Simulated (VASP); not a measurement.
# MoS2 in VASP: a series of runs

Runs on MoS2. Level: LDA. Tasks: single point.

Everything below comes from runs of VASP 6.6.1. Logs are shortened: lines on timing, memory, paths and dates and some standing lists are left out, and cuts for length are marked.

## 1. The cell of the first run

The cell holds a slab with vacuum, 3 atoms: a = 3.102 Å, b = 3.102 Å, c = 16.890 Å, α = 90.00°, β = 90.00°, γ = 120.00°.

## 2. Single point, LDA

File INCAR:

```
SYSTEM = MoS2
  PREC = Accurate
  ENCUT = 500
  EDIFF = 1E-6
  ISMEAR = -1
  SIGMA = 0.1
  LREAL = .FALSE.
  LASPH = .TRUE.
  NELM = 120
  ALGO = Normal
  ISIF = 2
  LWAVE = .FALSE.
  LCHARG = .FALSE.
  NBANDS = 20
  GGA_COMPAT = .FALSE.
```

File KPOINTS:

```
regular mesh
0
G
  10 10 2
  0 0 0
```

File POSCAR:

```
MoS2
1.0
    3.1024455411      0.0000000000      0.0000000000
   -1.5512227705      2.6867966581      0.0000000000
    0.0000000000      0.0000000000     16.8899255148
Mo S
1 2
Direct
    0.0000000000      0.0000000000      0.0000000000
    0.3333333333      0.6666666667      0.0894929800
    0.3333333333      0.6666666667      0.9105070200
```

Potentials or basis: VASP PAW LDA potentials, release 64 (Mo_sv, S).

The run is started by

```sh
$ cat potpaw_LDA.64/Mo_sv/POTCAR potpaw_LDA.64/S/POTCAR > POTCAR
$ mpirun -np 1 vasp_std > vasp.out
```

OUTCAR:

```text
SYSTEM = MoS2
   PREC = Accurate
   ENCUT = 500
   EDIFF = 1E-6
   ISMEAR = -1
   LREAL = .FALSE.
   LASPH = .TRUE.
   NELM = 120
   ISIF = 2

 ion  position               nearest neighbor table
   1  0.000  0.000  0.000-   2 2.34   3 2.34   2 2.34   3 2.34   2 2.34   3 2.34
   2  0.333  0.667  0.089-   1 2.34   1 2.34   1 2.34
   3  0.333  0.667  0.911-   1 2.34   1 2.34   1 2.34

  LATTYP: Found a hexagonal cell.
 ALAT       =     3.1024455411
 C/A-ratio  =     5.4440683297

  Lattice vectors:

 A1 = (   3.1024455411,   0.0000000000,   0.0000000000)
 A2 = (  -1.5512227705,   2.6867966581,   0.0000000000)
 A3 = (   0.0000000000,   0.0000000000,  16.8899255148)

Analysis of symmetry for initial positions (statically):
=====================================================================
 Subroutine PRICEL returns:
 Original cell was already a primitive cell.

 Routine SETGRP: Setting up the symmetry group for a
 hexagonal supercell.

 Subroutine GETGRP returns: Found 12 space group operations
 (whereof 12 operations were pure point group operations)
 out of a pool of 24 trial point group operations.

The static configuration has the point symmetry D_3h.

Analysis of symmetry for dynamics (positions and initial velocities):
=====================================================================
 Subroutine PRICEL returns:
 Original cell was already a primitive cell.

 Routine SETGRP: Setting up the symmetry group for a
 hexagonal supercell.

 Subroutine GETGRP returns: Found 12 space group operations
 (whereof 12 operations were pure point group operations)
 out of a pool of 24 trial point group operations.

The dynamic configuration has the point symmetry D_3h.

 Subroutine INISYM returns: Found 12 space group operations
 (whereof 12 operations are pure point group operations),
 and found     1 'primitive' translations

----------------------------------------------------------------------------------------

                                     Primitive cell

  volume of cell :     140.7883

  direct lattice vectors                    reciprocal lattice vectors
     3.102445541  0.000000000  0.000000000     0.322326367  0.186095214  0.000000000
    -1.551222770  2.686796658  0.000000000     0.000000000  0.372190429  0.000000000
     0.000000000  0.000000000 16.889925515     0.000000000  0.000000000  0.059206892

  length of vectors
     3.102445541  3.102445546 16.889925515     0.372190429  0.372190429  0.059206892

  position of ions in fractional coordinates (direct lattice)
     0.000000000  0.000000000  0.000000000
     0.333333333  0.666666667  0.089492980
     0.333333333  0.666666667  0.910507020

  ion indices of the primitive-cell ions
   primitive index   ion index
                 1           1
                 2           2
                 3           3

----------------------------------------------------------------------------------------

 KPOINTS: regular mesh

Automatic generation of k-mesh.
 Grid dimensions read from file:
 generate k-points for:   10   10    2

 Generating k-lattice:

  Cartesian coordinates                     Fractional coordinates (reciprocal lattice)
     0.032232637  0.018609521  0.000000000     0.100000000  0.000000000  0.000000000
     0.000000000  0.037219043  0.000000000     0.000000000  0.100000000  0.000000000
     0.000000000  0.000000000  0.029603446     0.000000000  0.000000000  0.500000000

  Length of vectors
     0.037219043  0.037219043  0.029603446

  Shift w.r.t. Gamma in fractional coordinates (k-lattice)
     0.000000000  0.000000000  0.000000000

 Subroutine IBZKPT returns following result:
 ===========================================

 Found     28 irreducible k-points:

 Following reciprocal coordinates:
            Coordinates               Weight
  0.000000  0.000000  0.000000      1.000000
  0.100000  0.000000  0.000000      6.000000
  0.200000  0.000000  0.000000      6.000000
  0.300000  0.000000  0.000000      6.000000
  0.400000 -0.000000  0.000000      6.000000
  0.500000 -0.000000  0.000000      3.000000
[... 16 lines left out ...]
  0.300000  0.100000  0.500000     12.000000
  0.400000  0.100000  0.500000     12.000000
 [... further k-points ...]
   k-points           NKPTS =     28   k-points in BZ     NKDIM =     28   number of bands    NBANDS=     20
   number of dos      NEDOS =    301   number of ions     NIONS =      3
   total plane-waves  NPLWV =  72576
   dimension x,y,z NGX =    24 NGY =   24 NGZ =  126
   dimension x,y,z NGXF=    48 NGYF=   48 NGZF=  252
   ions per type =               1   2
   NGX,Y,Z   is equivalent  to a cutoff of  12.86, 12.86, 12.40 a.u.
   NGXF,Y,Z  is equivalent  to a cutoff of  25.72, 25.72, 24.80 a.u.
 SYSTEM =  MoS2
   PREC   = accura    normal or accurate (medium, high low for compatibility)
   ISTART =      0    job   : 0-new  1-cont  2-samecut
   ICHARG =      2    charge: 1-file 2-atom 10-const
   ISPIN  =      1    spin polarized calculation?
   LNONCOLLINEAR =      F non collinear calculations
   LSORBIT =      F    spin-orbit coupling
   LASPH  =      T    aspherical Exc in radial PAW
   ENCUT  =  500.0 eV  36.75 Ry    6.06 a.u.   5.66  5.66 30.79*2*pi/ulx,y,z
   NELM   =    120;   NELMIN=  2; NELMDL= -5     # of ELM steps
   EDIFF  = 0.1E-05   stopping-criterion for ELM
   LREAL  =      F    real-space projection
   EDIFFG = 0.1E-04   stopping-criterion for IOM
   NSW    =      0    number of steps for IOM
   IBRION =     -1    ionic relax: 0-MD 1-quasi-New 2-CG
   NFREE  =      0    steps in history (QN), initial steepest desc. (CG)
   ISIF   =      2    stress and relaxation
   ISYM   =      2    0-nonsym 1-usesym 2-fastsym
   POTIM  = 0.5000    time-step for ionic-motion
   TEBEG  =    0.0;   TEEND  =   0.0 temperature during run
   PSTRESS=    0.0 pullay stress
   NELECT =      26.0000    total number of electrons
   NUPDOWN=      -1.0000    fix difference up-down
   EMIN   =  10.00;   EMAX   =-10.00  energy-range for DOS
   EFERMI =   0.00;   METHOD = LEGACY
   ISMEAR =    -1;   SIGMA  =   0.10  broadening in eV -4-tet -1-fermi 0-gaus
   EFERMI_NEDOS =   21; number of points for ismear=-14 and -15
   IALGO  =     38    algorithm
   IMIX   =      4    mixing-type and parameters
     AMIX     =   0.40;   BMIX     =  1.00
     AMIX_MAG =   1.60;   BMIX_MAG =  1.00
  volume/ion in A,a.u.               =      46.93       316.70
  Fermi-wavevector in a.u.,A,eV,Ry     =   0.932274  1.761743 11.825305  0.869135
  Thomas-Fermi vector in A             =   2.058855
   LORBIT       =      0    0 simple, 1 ext, 2 COOP (PROOUT), +10 PAW based schemes
   GGA     = CA    functional components
   LHFCALC =     F    Hartree Fock is set to
   AEXX    =    0.0000 exact exchange contribution
   IVDW    =     0    specifies the selected vdW correction
   LEPSILON=     F    determine dielectric tensor
   LRPA    =     F    only Hartree local field effects (RPA)
 non-spin polarized calculation
  energy-cutoff  :      500.00
  volume of cell :      140.79
 maximum number of plane-waves:      3602
 NGX is ok and might be reduce to    24

 number of electron      26.0000003 magnetization

 Free energy of the ion-electron system (eV)
  ---------------------------------------------------
  ext. energy  EPLUGINS =         0.00000000
  ---------------------------------------------------
  free energy    TOTEN  =       -24.31418477 eV

  energy without entropy =      -24.31416617  energy(sigma->0) =      -24.31417547

 E-fermi :  -0.3461     XC(G=0):  -4.6788

 val. band max:       -1.3027935689   @ k =   0.0000   0.0000   0.5000
 cond. band min:       0.6598924437   @ k =   0.3000   0.3000   0.5000
 fundamental gap:      1.9626860125
 Fermi energy:        -0.3460896450

 k-point     1 :       0.0000    0.0000    0.0000
  band No.  band energies     occupation
      1     -61.6779      2.00000
      2     -36.1071      2.00000
      3     -35.7935      2.00000
      4     -35.7935      2.00000
      5     -15.7510      2.00000
      6     -14.1829      2.00000
[... 12 lines left out ...]
     19       4.5846      0.00000
     20       5.1590      0.00000

 k-point     2 :       0.1000    0.0000    0.0000
  band No.  band energies     occupation
      1     -61.6726      2.00000
      2     -36.0969      2.00000
      3     -35.8441      2.00000
      4     -35.8048      2.00000
      5     -15.5824      2.00000
      6     -14.1238      2.00000
[... 12 lines left out ...]
     19       4.7855      0.00000
     20       5.7857      0.00000

 k-point     3 :       0.2000    0.0000    0.0000
  band No.  band energies     occupation
      1     -61.6586      2.00000
      2     -36.0701      2.00000
      3     -35.9748      2.00000
      4     -35.8342      2.00000
      5     -15.1156      2.00000
      6     -13.9611      2.00000
[... 12 lines left out ...]
     19       5.3534      0.00000
     20       6.4240      0.00000

 k-point     4 :       0.3000    0.0000    0.0000
  band No.  band energies     occupation
      1     -61.6413      2.00000
      2     -36.1329      2.00000
      3     -36.0368      2.00000
      4     -35.8704      2.00000
      5     -14.4690      2.00000
      6     -13.7401      2.00000
[... 12 lines left out ...]
     19       6.0988      0.00000
     20       7.0853      0.00000

 k-point     5 :       0.4000   -0.0000    0.0000
  band No.  band energies     occupation
      1     -61.6272      2.00000
      2     -36.2581      2.00000
      3     -36.0097      2.00000
      4     -35.8994      2.00000
      5     -13.8580      2.00000
      6     -13.5407      2.00000
[... 12 lines left out ...]
     19       6.4693      0.00000
     20       6.8281      0.00000

 k-point     6 :       0.5000   -0.0000    0.0000
  band No.  band energies     occupation
      1     -61.6218      2.00000
      2     -36.3053      2.00000
      3     -35.9993      2.00000
      4     -35.9105      2.00000
      5     -13.5928      2.00000
      6     -13.4584      2.00000
[... 12 lines left out ...]
     19       6.6910      0.00000
     20       7.2796      0.00000

 k-point     7 :       0.1000    0.1000    0.0000
  band No.  band energies     occupation
      1     -61.6629      2.00000
      2     -36.0784      2.00000
      3     -35.9311      2.00000
      4     -35.8288      2.00000
      5     -15.2643      2.00000
      6     -14.0124      2.00000
[... 12 lines left out ...]
     19       5.1753      0.00000
     20       6.2852      0.00000
[... 277 lines left out ...]
 k-point    20 :       0.5000   -0.0000    0.5000
  band No.  band energies     occupation
      1     -61.6218      2.00000
      2     -36.3053      2.00000
      3     -35.9993      2.00000
      4     -35.9105      2.00000
      5     -13.5928      2.00000
      6     -13.4584      2.00000
[... 12 lines left out ...]
     19       6.6909      0.00000
     20       7.2805      0.00000

 k-point    21 :       0.1000    0.1000    0.5000
  band No.  band energies     occupation
      1     -61.6629      2.00000
      2     -36.0784      2.00000
      3     -35.9311      2.00000
      4     -35.8288      2.00000
      5     -15.2643      2.00000
      6     -14.0124      2.00000
[... 12 lines left out ...]
     19       5.1196      0.00000
     20       6.3682      0.00000

 k-point    22 :       0.2000    0.1000    0.5000
  band No.  band energies     occupation
      1     -61.6473      2.00000
      2     -36.0665      2.00000
      3     -36.0484      2.00000
      4     -35.8705      2.00000
      5     -14.7039      2.00000
      6     -13.8169      2.00000
[... 12 lines left out ...]
     19       5.7879      0.00000
     20       7.0539      0.00000

 k-point    23 :       0.3000    0.1000    0.5000
  band No.  band energies     occupation
      1     -61.6316      2.00000
      2     -36.1988      2.00000
      3     -36.0181      2.00000
      4     -35.9124      2.00000
      5     -14.0620      2.00000
      6     -13.5971      2.00000
[... 12 lines left out ...]
     19       6.5828      0.00000
     20       7.0559      0.00000

 k-point    24 :       0.4000    0.1000    0.5000
  band No.  band energies     occupation
      1     -61.6218      2.00000
      2     -36.2792      2.00000
      3     -35.9994      2.00000
      4     -35.9382      2.00000
      5     -13.6025      2.00000
      6     -13.4451      2.00000
[... 12 lines left out ...]
     19       7.2481      0.00000
     20       7.5203      0.00000

 [... further k-points ...]

------------------------ aborting loop because EDIFF is reached ----------------------------------------

  FORCE on cell =-STRESS in cart. coord.  units (eV):
  Direction    XX          YY          ZZ          XY          YZ          ZX
  --------------------------------------------------------------------------------------
  -------------------------------------------------------------------------------------
  Total        1.7351099      1.7351099      3.0878501      0.0000000      0.0000000      0.0000000
  in kB       19.7456247     19.7456248     35.1398655      0.0000000      0.0000000      0.0000000
  external PRESSURE =      24.8770383 kB  Pullay stress =       0.0000000 kB

 VOLUME and BASIS-vectors are now :
 -----------------------------------------------------------------------------
  energy-cutoff  :      500.00
  volume of cell :      140.79
      direct lattice vectors                 reciprocal lattice vectors
     3.102445541  0.000000000  0.000000000     0.322326367  0.186095214  0.000000000
    -1.551222770  2.686796658  0.000000000     0.000000000  0.372190429  0.000000000
     0.000000000  0.000000000 16.889925515     0.000000000  0.000000000  0.059206892

 POSITION                                       TOTAL-FORCE (eV/Angst)
 -----------------------------------------------------------------------------------
      0.00000      0.00000      0.00000         0.000000     -0.000000      0.000000
     -0.00000      1.79120      1.51153        -0.000000     -0.000000      1.030001
     -0.00000      1.79120     15.37840         0.000000      0.000000     -1.030001
 -----------------------------------------------------------------------------------
    total drift:                                0.000000      0.000000     -0.000000

  FREE ENERGIE OF THE ION-ELECTRON SYSTEM (eV)
  ---------------------------------------------------
  free  energy   TOTEN  =       -24.3141847688 eV

  energy  without entropy=      -24.3141661668  energy(sigma->0) =      -24.31417547
```

Wall time 100 s (1 thread of Intel Xeon (Emerald Rapids), shared host); peak memory 0.24 GiB.

Results:

```yaml
Free_energy: -24.3142 eV
Largest_force: 1.030 eV/Å
Band_gap_on_the_k_mesh: 1.96 eV (least direct gap 2.15 eV)
```

Forces in eV/Å, atoms in the order of the input:
```
Mo   0.000  0.000  0.000
S    0.000  0.000  1.030
S    0.000  0.000 -1.030
```

Levels at points of the mesh, in eV from the valence-band top:
```tsv
k point	band 9	band 10	band 11	band 12	band 13	band 14	band 15	band 16	band 17	band 18
(0.00, 0.00, 0.00)	-2.90	-1.82	-1.63	-1.63	0.00	3.02	3.02	3.43	3.43	5.62
(0.50, 0.00, 0.00)	-4.36	-3.44	-1.86	-0.93	-0.64	2.49	3.06	4.13	4.83	6.29
(0.00, 0.00, 0.50)	-2.90	-1.82	-1.63	-1.63	0.00	3.02	3.02	3.43	3.43	5.71
(0.50, 0.00, 0.50)	-4.36	-3.44	-1.86	-0.93	-0.64	2.49	3.06	4.13	4.83	6.29
```

Caveat: there is no dipole correction, which matters where the two faces differ.

[end of part 1 of 2]
